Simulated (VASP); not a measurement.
Here is a VASP 6.6.1 calculation.

The input INCAR:

```
ALGO = Normal
DIPOL = 0.5 0.5 0.306
EDIFF = 1E-6
ENCUT = 520
GGA = PE
IDIPOL = 3
ISIF = 2
ISMEAR = -1
LASPH = T
LCHARG = F
LDIPOL = T
LREAL = F
LWAVE = F
NBANDS = 20
NELM = 80
PREC = Accurate
SIGMA = 0.02
```

Contents of KPOINTS:

```
k-points
0
Gamma
  12 12 1
```

File POSCAR:

```
PbSO
1.0
    3.6408076574      0.0000000000      0.0000000000
   -1.8204038287      3.1530319216      0.0000000000
    0.0000000000      0.0000000000     29.3658943288
Pb O S
1 1 1
Direct
    0.0000000000      0.0000000000      0.3136062325
    0.3333333333      0.6666666667      0.3466698470
    0.6666666667      0.3333333333      0.2591578631
```

Potentials or basis: VASP PAW PBE potentials, release 64 (Pb_d, O, S).

Run with:

```sh
$ cat potpaw_PBE.64/Pb_d/POTCAR potpaw_PBE.64/O/POTCAR potpaw_PBE.64/S/POTCAR > POTCAR
$ mpirun -np 1 vasp_std > vasp.out
```

Q: Predict the band gap on the k mesh.

A: 0.21 eV.

Q: Predict the largest force.

A: 0.034 eV/Å.

Forces on the atoms (eV/Å):
```
Pb   0.000  0.000 -0.034
O    0.000  0.000  0.026
S    0.000  0.000  0.009
```

Caveat: spin-orbit coupling is left out, which moves the levels of the heavy elements.

Run time: the PBE single point behind this (3 atoms in its input) took 4.9 min of wall time on one MPI rank of AMD EPYC 7R43 (Zen 3). The host was shared with other jobs.
